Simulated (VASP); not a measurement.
Write the native input for VASP 6.6.1 that does the following.

- Task: single point
- Functional: PBE
- Potentials or basis: VASP PAW PBE potentials, release 64 (Hg, Te)
- Cutoff: 520 eV
- k mesh: 4 × 4 × 2
- Occupations: gaussian, width 0.02 eV
- Spin: no spin polarisation
- Dipole correction: no
- Further INCAR settings: ALGO = Normal; EDIFF = 1e-07; NBANDS = 36

The structure of HgTe lies in POSCAR:

```
HgTe
1.0
    4.6424429264      0.0059962511     -0.0007900577
   -2.3160285574      3.9718876761     -0.0128835687
   -0.0017688822     -0.0343290411     10.3483959056
Hg Te
3 3
Direct
    0.2920638526      0.2804832855     -0.0052256170
   -0.0067127915      0.6882725867      0.6532619996
    0.7269363640     -0.0221242107      0.3383654017
    0.4869528383      0.4755015998      0.4779970441
   -0.0017552248      0.5183156589      0.1756623985
    0.4991542618     -0.0173562254      0.8372897504
```

One way to write it, as run:

INCAR

```
PREC = Accurate ; ENCUT = 520
EDIFF = 1E-7 ; ISMEAR = 0
SIGMA = 0.02 ; LREAL = F
LASPH = T ; NELM = 80
ALGO = Normal ; ISIF = 2
LWAVE = F ; LCHARG = F
GGA = PE ; NBANDS = 36
```

KPOINTS

```
Automatic mesh
0
Gamma
  4 4 2
```

Potentials or basis: VASP PAW PBE potentials, release 64 (Hg, Te).

Run with:

```console
$ cat potpaw_PBE.64/Hg/POTCAR potpaw_PBE.64/Te/POTCAR > POTCAR
$ mpirun -np 1 vasp_std > vasp.out
```

Results of the run:

The pressure is 3.5 GPa. The largest force is 2.709 eV/Å and the band gap on the k mesh is 0.38 eV (least direct gap 0.98 eV).

Caveat: the cell stands under pressure; spin-orbit coupling is left out, which moves the levels of the heavy elements; forces of over 1 eV/Å act on the atoms, so gaps and moduli don't describe the material at rest.

Wall time 4.9 min on 1 thread of Intel Xeon 8259CL, on a shared host, peak memory 0.37 GiB.
